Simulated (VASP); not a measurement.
# Mg2HO2 in VASP: a series of runs

The runs below take Mg2HO2 through single point, with PBE+D3(BJ).

Everything below comes from runs of VASP 6.6.1. Logs are shortened: lines on timing, memory, paths and dates and some standing lists are left out, and cuts for length are marked.

## (1) The cell of the first run

The cell holds a slab with vacuum, 10 atoms: a = 6.589 Å, b = 6.589 Å, c = 18.000 Å, α = 90.00°, β = 90.00°, γ = 120.00°.

## (2) Single point, PBE+D3(BJ)

Contents of INCAR:

```
ALGO = Normal
DIPOL = 0.5 0.5 0.262
EDIFF = 1E-6
ENCUT = 520
GGA = PE
GGA_COMPAT = False
IDIPOL = 3
ISIF = 2
ISMEAR = 0
IVDW = 12
LASPH = True
LCHARG = False
LDIPOL = True
LREAL = False
LWAVE = False
NBANDS = 28
NELM = 120
NELMDL = -8
PREC = Accurate
SIGMA = 0.05
```

Contents of KPOINTS:

```
k-points
0
Gamma
  6 6 1
```

Contents of POSCAR:

```
Mg2HO2
1.0
    6.5890342344      0.0000000000      0.0000000000
   -3.2945171172      5.7062710334      0.0000000000
    0.0000000000      0.0000000000     18.0000000000
Mg O H
4 4 2
Direct
    0.1666666667      0.3333333333      0.2222222222
    0.1666666667      0.8333333333      0.2222222222
    0.6666666667      0.3333333333      0.2222222222
    0.6666666667      0.8333333333      0.2222222222
    0.3333333333      0.1666666667      0.2222222222
    0.3333333333      0.6666666667      0.2222222222
    0.8333333333      0.1666666667      0.2222222222
    0.8333333333      0.6666666667      0.2222222222
    0.8069132762      0.8069122061      0.4222222222
    0.6930867238      0.6930877939      0.4222222222
```

Potentials or basis: VASP PAW PBE potentials, release 64 (Mg, O, H).

On the command line:

```sh
cat potpaw_PBE.64/Mg/POTCAR potpaw_PBE.64/O/POTCAR potpaw_PBE.64/H/POTCAR > POTCAR
mpirun -np 1 vasp_std > vasp.out
```

OUTCAR:

```text
EDIFF = 1E-6
   ENCUT = 520
   GGA = PE
   ISIF = 2
   ISMEAR = 0
   IVDW = 12
   LASPH = True
   LREAL = False
   NELM = 120
   NELMDL = -8
   PREC = Accurate
 IVDW          = 12

 ion  position               nearest neighbor table
   1  0.167  0.333  0.222-   5 1.90   7 1.90   6 1.90   3 3.29   3 3.29   2 3.29   2 3.29   4 3.29
                             4 3.29
   2  0.167  0.833  0.222-   6 1.90   8 1.90   5 1.90   4 3.29   4 3.29   3 3.29   1 3.29   1 3.29
                             3 3.29
   3  0.667  0.333  0.222-   7 1.90   5 1.90   8 1.90   1 3.29   1 3.29   2 3.29   4 3.29   4 3.29
                             2 3.29
   4  0.667  0.833  0.222-   8 1.90   6 1.90   7 1.90   2 3.29   2 3.29   1 3.29   3 3.29   3 3.29
                             1 3.29
   5  0.333  0.167  0.222-   1 1.90   3 1.90   2 1.90
   6  0.333  0.667  0.222-   2 1.90   4 1.90   1 1.90
   7  0.833  0.167  0.222-   3 1.90   1 1.90   4 1.90
   8  0.833  0.667  0.222-   4 1.90   2 1.90   3 1.90
   9  0.807  0.807  0.422-  10 0.75
  10  0.693  0.693  0.422-   9 0.75

  LATTYP: Found a hexagonal cell.
 ALAT       =     6.5890342344
 C/A-ratio  =     2.7318115766

  Lattice vectors:

 A1 = (   6.5890342344,   0.0000000000,   0.0000000000)
 A2 = (  -3.2945171172,   5.7062710334,   0.0000000000)
 A3 = (   0.0000000000,   0.0000000000,  18.0000000000)

Analysis of symmetry for initial positions (statically):
=====================================================================
 Subroutine PRICEL returns:
 Original cell was already a primitive cell.

 Routine SETGRP: Setting up the symmetry group for a
 hexagonal supercell.

 Subroutine GETGRP returns: Found  2 space group operations
 (whereof  1 operations were pure point group operations)
 out of a pool of 24 trial point group operations.

The static configuration has the point symmetry C_1 .
 The point group associated with its full space group is C_1h.

Analysis of symmetry for dynamics (positions and initial velocities):
=====================================================================
 Subroutine PRICEL returns:
 Original cell was already a primitive cell.

 Routine SETGRP: Setting up the symmetry group for a
 hexagonal supercell.

 Subroutine GETGRP returns: Found  2 space group operations
 (whereof  1 operations were pure point group operations)
[... 120 lines left out ...]
   EMIN   =  10.00;   EMAX   =-10.00  energy-range for DOS
   EFERMI =   0.00;   METHOD = LEGACY
   ISMEAR =     0;   SIGMA  =   0.05  broadening in eV -4-tet -1-fermi 0-gaus
   EFERMI_NEDOS =   21; number of points for ismear=-14 and -15
   IALGO  =     38    algorithm
   IMIX   =      4    mixing-type and parameters
     AMIX     =   0.40;   BMIX     =  1.00
     AMIX_MAG =   1.60;   BMIX_MAG =  1.00
  volume/ion in A,a.u.               =      67.68       456.71
  Fermi-wavevector in a.u.,A,eV,Ry     =   0.604068  1.141522  4.964735  0.364898
  Thomas-Fermi vector in A             =   1.657283
   LORBIT       =      0    0 simple, 1 ext, 2 COOP (PROOUT), +10 PAW based schemes
   GGA     = PE    functional components
   LHFCALC =     F    Hartree Fock is set to
   AEXX    =    0.0000 exact exchange contribution
   IVDW    =    12    specifies the selected vdW correction
   LEPSILON=     F    determine dielectric tensor
   LRPA    =     F    only Hartree local field effects (RPA)
 non-spin polarized calculation
 Gauss-broadening in eV      SIGMA  =   0.05
  energy-cutoff  :      520.00
  volume of cell :      676.78
 maximum number of plane-waves:     18271
 NGX is ok and might be reduce to    50
   NGX = 25   NGY = 25   NGZ = 67

 dipolmoment           0.000000      0.000000      0.000845 electrons x Angstroem

 number of electron      34.0000008 magnetization

 dipolmoment           0.000000      0.000000     -0.001758 electrons x Angstroem

 Free energy of the ion-electron system (eV)
  ---------------------------------------------------
  ext. energy  EPLUGINS =         0.00000000
  ---------------------------------------------------
  free energy    TOTEN  =       -50.70752486 eV

  energy without entropy =      -50.70752486  energy(sigma->0) =      -50.70752486

 E-fermi :  -4.3355     XC(G=0):  -2.3478

 val. band max:       -4.5713066303   @ k =   0.3333   0.3333   0.0000
 cond. band min:      -1.1408710804   @ k =   0.0000   0.0000   0.0000
 fundamental gap:      3.4304355499
 Fermi energy:        -4.3355374096

 k-point     1 :       0.0000    0.0000    0.0000
  band No.  band energies     occupation
      1     -19.9190      2.00000
      2     -19.5124      2.00000
      3     -19.5078      2.00000
      4     -19.4994      2.00000
      5      -9.4152      2.00000
      6      -6.8935      2.00000
[... 392 lines left out ...]
     27       2.9893      0.00000
     28       3.0033      0.00000

------------------------ aborting loop because EDIFF is reached ----------------------------------------

 vacuum level on the upper side and lower side of the slab       (xc-potential included)        -0.024        -0.023

 Edisp (eV)   -0.67847

 E8    (eV) :    -0.2760

  FORCE on cell =-STRESS in cart. coord.  units (eV):
  Direction    XX          YY          ZZ          XY          YZ          ZX
  --------------------------------------------------------------------------------------
  -------------------------------------------------------------------------------------
  Total      -0.22171    -0.22053    -0.21628     0.00102     0.01218    -0.02110
  in kB      -0.52486    -0.52207    -0.51201     0.00242     0.02884    -0.04995
  external pressure =       -0.52 kB  Pullay stress =        0.00 kB

 VOLUME and BASIS-vectors are now :
 -----------------------------------------------------------------------------
  energy-cutoff  :      520.00
  volume of cell :      676.78
      direct lattice vectors                 reciprocal lattice vectors
     6.589034234  0.000000000  0.000000000     0.151767310  0.087622897  0.000000000
    -3.294517117  5.706271033  0.000000000     0.000000000  0.175245794  0.000000000
     0.000000000  0.000000000 18.000000000     0.000000000  0.000000000  0.055555556

 POSITION                                       TOTAL-FORCE (eV/Angst)
 -----------------------------------------------------------------------------------
      0.00000      1.90209      4.00000        -0.004306      0.002486     -0.005928
     -1.64726      4.75523      4.00000        -0.006830     -0.009068      0.001766
      3.29452      1.90209      4.00000         0.004439      0.010449      0.001766
      1.64726      4.75523      4.00000         0.008499     -0.004907      0.024568
      1.64726      0.95105      4.00000        -0.002006      0.001158      0.011037
     -0.00000      3.80418      4.00000        -0.000102     -0.002543      0.003036
      4.94178      0.95105      4.00000         0.002151      0.001360      0.003036
      3.29452      3.80418      4.00000         0.004008     -0.002314     -0.013084
      2.65839      4.60446      7.60000         0.006264      0.017609     -0.013098
      2.28338      3.95495      7.60000        -0.012118     -0.014229     -0.013098
 -----------------------------------------------------------------------------------
    total drift:                               -0.005308     -0.009090     -0.002305

  FREE ENERGIE OF THE ION-ELECTRON SYSTEM (eV)
  ---------------------------------------------------
  free  energy   TOTEN  =       -51.3859961757 eV

  energy  without entropy=      -51.3859961757  energy(sigma->0) =      -51.38599618

 vacuum level on the upper side and lower side of the slab         0.944         0.943
```

OSZICAR:

```text
N       E                     dE             d eps       ncg     rms          rms(c)
DAV:   1     0.270698163493E+03    0.27070E+03   -0.10866E+04   816   0.823E+02
DAV:   2     0.106962960805E+02   -0.26000E+03   -0.24606E+03  1156   0.183E+02
DAV:   3    -0.624794021393E+02   -0.73176E+02   -0.72667E+02   816   0.106E+02
[... 19 lines left out ...]
DAV:  23    -0.507075012468E+02   -0.62768E-04   -0.27251E-06   816   0.633E-03    0.137E-03
DAV:  24    -0.507075203131E+02   -0.19066E-04   -0.47306E-07   692   0.303E-03    0.605E-04
DAV:  25    -0.507075236112E+02   -0.32980E-05   -0.11886E-07   628   0.120E-03    0.497E-04
DAV:  26    -0.507075246880E+02   -0.10768E-05   -0.14464E-07   604   0.249E-03    0.621E-04
DAV:  27    -0.507075248635E+02   -0.17544E-06   -0.31047E-08   624   0.115E-03
   1 F= -.51385996E+02 E0= -.51385996E+02  d E =-.350525E-12
```

stdout:

```text
POSCAR found type information on POSCAR MgO H
 POSCAR found :  3 types and      10 ions
 scaLAPACK will be used
 LDA part: xc-table for (Slater+PW92), standard interpolation
 POSCAR, INCAR and KPOINTS ok, starting setup
 FFT: planning ... GRIDC
 FFT: planning ... GRID_SOFT
 FFT: planning ... GRID
 WAVECAR not read
 entering main loop
```

Wall time 7.6 min (1 thread of Oxide Virtual Turin-like, shared host); peak memory 0.77 GiB.

Results:

```
Free energy                : -51.3860 eV
Largest force              : 0.026 eV/Å
Band gap on the k mesh     : 3.43 eV (least direct gap 3.53 eV)
Dispersion energy per atom : -0.068 eV
```

Forces on the atoms (eV/Å):
```
Mg  -0.004  0.002 -0.006
Mg  -0.007 -0.009  0.002
Mg   0.004  0.010  0.002
Mg   0.008 -0.005  0.025
O   -0.002  0.001  0.011
O    0.000 -0.003  0.003
O    0.002  0.001  0.003
O    0.004 -0.002 -0.013
H    0.006  0.018 -0.013
H   -0.012 -0.014 -0.013
```

Levels at points of the mesh, in eV from the valence-band top:
```tsv
k point	band 14	band 15	band 16	band 17	band 18	band 19	band 20	band 21
(0.00, 0.00, 0.00)	-0.33	-0.11	-0.11	-0.10	3.43	5.12	5.40	6.35
(0.50, 0.00, 0.00)	-0.45	-0.44	-0.12	-0.11	4.66	4.98	5.50	6.08
(0.50, 0.50, 0.00)	-0.44	-0.44	-0.12	-0.11	4.79	4.97	5.68	6.05
```

[end of part 1 of 3]
